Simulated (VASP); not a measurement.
# CaSe: single point with PBE

Crystal: CaSe.

```xyz
2
Lattice="0.0000 2.9124 2.9124 2.9124 0.0000 2.9124 2.9124 2.9124 0.0000" Properties=species:S:1:pos:R:3 pbc="T T T"
Ca    0.0000    0.0000    0.0000
Se    2.8687    2.9415    2.9852
```

```yaml
Program: VASP 6.6.1
Task: single point
Functional: PBE
Potentials_or_basis: VASP PAW PBE potentials, release 64 (Ca_sv, Se)
Cutoff: 500 eV
k_mesh: 1 × 1 × 1, shifted
Occupations: gaussian, width 0.01 eV
Spin: no spin polarisation
```

The pressure is -5.5 GPa and the largest force is 0.741 eV/Å. The band gap on the k mesh is 6.00 eV, direct.

Forces in eV/Å, atoms in the order of the input:
```
Ca  -0.359  0.239  0.602
Se   0.359 -0.239 -0.602
```

Stress tensor (GPa, compression positive):
```
-5.57  0.02  0.05
 0.02 -5.61 -0.03
 0.05 -0.03 -5.44
```

Levels at points of the mesh, in eV from the valence-band top:
```tsv
k point	band 4	band 5	band 6	band 7	band 8	band 9	band 10	band 11	band 12	band 13
(0.50, 0.50, 0.50)	-18.88	-9.95	-2.14	-0.01	0.00	6.00	7.19	7.25	7.26	9.25
(0.50, 0.00, 0.00)	-18.88	-9.95	-2.14	-0.02	-0.02	6.02	7.22	7.26	7.26	9.35
(0.00, 0.00, 0.50)	-18.88	-9.95	-2.14	-0.01	0.00	6.01	7.20	7.25	7.26	9.27
(0.00, 0.50, 0.00)	-18.88	-9.95	-2.14	-0.01	0.00	6.00	7.19	7.25	7.26	9.24
```

Run time: 4.6 s on 1 thread of Intel Xeon 6975P-C, on a shared host, peak memory 0.16 GiB.

Caveat: the k points lie up to 1.87 Å⁻¹ apart. A k mesh can miss the band edges.
